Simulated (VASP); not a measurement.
Set up this calculation in VASP 6.6.1, as the native input.

```yaml
Task: single point
Functional: PBE
Potentials_or_basis: VASP PAW PBE potentials, release 64 (Mg, Si, N)
Cutoff: 600 eV
k_mesh: 4 × 4 × 4
Occupations: gaussian, width 0.1 eV
Spin: collinear spin, ferromagnetic start
Starting_moments: "[0.0, 0.0, 0.0, 0.0, 1.0] μB"
Dipole_correction: no
Further_INCAR_settings: ALGO = Normal; EDIFF = 1e-06; NBANDS = 22
```

The structure of MgSi3N lies in POSCAR:

```
MgSi3N
1.0
    4.1564105385      0.0000000000      0.0000000000
    0.0000000000      4.1564105385      0.0000000000
    0.0000000000      0.0000000000      4.1564105385
Mg Si N
1 3 1
Direct
    0.0000000000      0.0000000000      0.0000000000
    0.0000000000      0.5000000000      0.5000000000
    0.5000000000      0.0000000000      0.5000000000
    0.5000000000      0.5000000000      0.0000000000
    0.5000000000      0.5000000000      0.5000000000
```

The cell was generated, and may not be a known phase.

One way to write it, as run:

INCAR

```
SYSTEM = MgSi3N
ALGO = Normal
EDIFF = 1E-6
ENCUT = 600
GGA = PE
GGA_COMPAT = .FALSE.
ISIF = 2
ISMEAR = 0
ISPIN = 2
LASPH = .TRUE.
LCHARG = .FALSE.
LORBIT = 11
LREAL = .FALSE.
LWAVE = .FALSE.
MAGMOM = 0 0 0 0 1
NBANDS = 22
NELM = 200
PREC = Accurate
SIGMA = 0.1
```

KPOINTS

```
k-points
0
G
  4 4 4
  0 0 0
```

Potentials or basis: VASP PAW PBE potentials, release 64 (Mg, Si, N).

Run with:

```console
$ cat potpaw_PBE.64/Mg/POTCAR potpaw_PBE.64/Si/POTCAR potpaw_PBE.64/N/POTCAR > POTCAR
$ mpirun -np 1 vasp_std > vasp.out
```

It gave:

```
Pressure                                              : 0.0 GPa
Net moment                                            : 0.00 μB per cell
Valence electrons inside the program's atomic spheres : Mg 0.35; Si 1.51; N 3.69
```

Caveat: the k points lie up to 0.38 Å⁻¹ apart.

It took 30 s on 1 thread of Intel Xeon 8481C, on a shared host, peak memory 0.25 GiB.
